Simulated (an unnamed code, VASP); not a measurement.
## CaTl2 in VASP and in the unnamed code

Contents of INCAR:

```
SYSTEM = CaTl2
  PREC = Accurate
  ENCUT = 600
  EDIFF = 1E-6
  ISMEAR = 0
  SIGMA = 0.1
  LREAL = .FALSE.
  LASPH = .TRUE.
  NELM = 60
  ALGO = Fast
  ISIF = 3
  LWAVE = .FALSE.
  LCHARG = .FALSE.
  GGA = PE
  IBRION = 2
  NSW = 90
  EDIFFG = -0.04
```

Contents of KPOINTS:

```
regular mesh
0
G
  4 4 4
  0 0 0
```

Contents of POSCAR:

```
CaTl2
1.0
    4.7140767753      0.0000000000      0.0000000000
    0.0000000000      4.7140767753      0.0000000000
    0.0000000000      0.0000000000      7.1927459013
Ca Tl
2 4
Direct
    0.0000000000      0.5000000000      0.7000000000
    0.5000000000      0.0000000000      0.3000000000
    0.0000000000      0.0000000000      0.0000000000
    0.5000000000      0.5000000000      0.0000000000
    0.0000000000      0.5000000000      0.2700000000
    0.5000000000      0.0000000000      0.7300000000
```

Input for the unnamed code:

```yaml
crystal:
  lattice:
    - [4.7140767753, 0.0, 0.0]
    - [0.0, 4.7140767753, 0.0]
    - [0.0, 0.0, 7.1927459013]
  atoms:
    - { symbol: Ca, position: [0.0, 0.5, 0.7] }
    - { symbol: Ca, position: [0.5, 0.0, 0.3] }
    - { symbol: Tl, position: [0.0, 0.0, 0.0] }
    - { symbol: Tl, position: [0.5, 0.5, 0.0] }
    - { symbol: Tl, position: [0.0, 0.5, 0.27] }
    - { symbol: Tl, position: [0.5, 0.0, 0.73] }
basis:
  ecutwfc: 420
kpoints:
  mp_grid: { grid: [4, 4, 4] }
hamiltonian:
  xc: pbe
scf:
  occupations: { method: gaussian, width: 0.1 }
  lower_state_search: "off"
output:
  forces: true
  stress: true
  eigenvalues: true
relax:
  adjacent_minimum: "off"
  f_tol: 0.04
  max_steps: 70
  cell: { stress_tol: 0.4 }
```

Alike in both runs: task relaxation of cell and atoms; functional PBE; k mesh 4 × 4 × 4; occupations gaussian, width 0.1 eV; no spin polarisation.

|  | VASP | unnamed code |
| --- | --- | --- |
| version | VASP 6.6.1 | unnamed code |
| potentials or method | VASP PAW PBE potentials, release 64 (Ca_sv, Tl_d), cutoff 600 eV | scalar-relativistic, plane waves, PAW |
| valence electrons in the cell | 72 | 72 |

VASP gave:

* gap on the k mesh at the Fermi level, each at its own relaxed structure (eV): none
* relaxed volume (Å³/atom): 31.17
* relaxed cell length with the largest relative difference (Å): 7.777

Task: What did the unnamed code give for the same quantities?

Result: gap on the k mesh at the Fermi level, each at its own relaxed structure (eV): none; relaxed volume (Å³/atom): 31.14; relaxed cell length with the largest relative difference (Å): 7.725.

A gap of «none» marks a metal or a gap that the smearing closes.

Neither program's run includes spin-orbit coupling. Noted on VASP's run: the volume moved by over 15 %.

Run times:

- unnamed code: 34 s of wall time on 1 thread of an Arm Neoverse V2, started by `dft run input.yaml --threads 1 --pin off --max-ram 2560MiB --backend cpu --events-out ev --progress --plain --runs-dir out`.

Each time is that of a single run on a shared host, so it is rough. The unnamed code's time covers its whole relaxation, of 5 steps. The unnamed code was a development build. These times show the scale of the cost.
